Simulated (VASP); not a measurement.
**HfB2: single point with PBE+D4**

System: HfB2, a slab with vacuum.

```
CELL_PARAMETERS angstrom
3.14000 0.00000 0.00000
-1.57000 2.71932 0.00000
0.00000 0.00000 22.70000
ATOMIC_POSITIONS crystal
Hf 0.00000 0.00000 0.30837
Hf 0.00000 0.00000 0.46167
Hf 0.00000 0.00000 0.61498
B 0.33333 0.66667 0.38502
B 0.66667 0.33333 0.38502
B 0.33333 0.66667 0.53833
B 0.66667 0.33333 0.53833
B 0.33333 0.66667 0.69163
B 0.66667 0.33333 0.69163
```

```
Program                : VASP 6.6.1
Task                   : single point
Functional             : PBE
Dispersion             : D4
Potentials or basis    : VASP PAW PBE potentials, release 64 (Hf_pv, B)
Cutoff                 : 420 eV
k mesh                 : 6 × 6 × 1
Occupations            : methfessel-paxton, width 0.05 eV
Spin                   : no spin polarisation
Dipole correction      : yes
Further INCAR settings : ALGO = Normal; EDIFF = 1e-06; NBANDS = 34; NELMDL = -8
```

```
Largest force              : 0.973 eV/Å
Band gap on the k mesh     : zero (bands 24 and 25 overlap by 0.93 eV)
Dispersion energy per atom : -0.242 eV
```

Forces on the atoms (eV/Å):
```
Hf   0.000  0.000  0.862
Hf   0.000  0.000 -0.038
Hf   0.000  0.000  0.973
B    0.000  0.000 -0.306
B    0.000  0.000 -0.306
B    0.000  0.000 -0.034
B    0.000  0.000 -0.034
B    0.000  0.000 -0.558
B    0.000  0.000 -0.558
```

Levels at points of the mesh, in eV from the Fermi level:
```
           k point  band 22  band 23  band 24  band 25  band 26  band 27
(0.00, 0.00, 0.00)     0.04     0.04     0.42     1.00     1.00     1.69
(0.50, 0.00, 0.00)    -2.36    -1.80    -0.15     0.51     1.70     2.83
```

Wall time 3.8 min on 1 thread of Intel Xeon 8481C (shared host), peak memory 0.29 GiB.

Caveat: the k points lie up to 0.39 Å⁻¹ apart, too coarse for converged energies and pressures of a metal; spin-orbit coupling is left out, which moves the levels of the heavy elements.
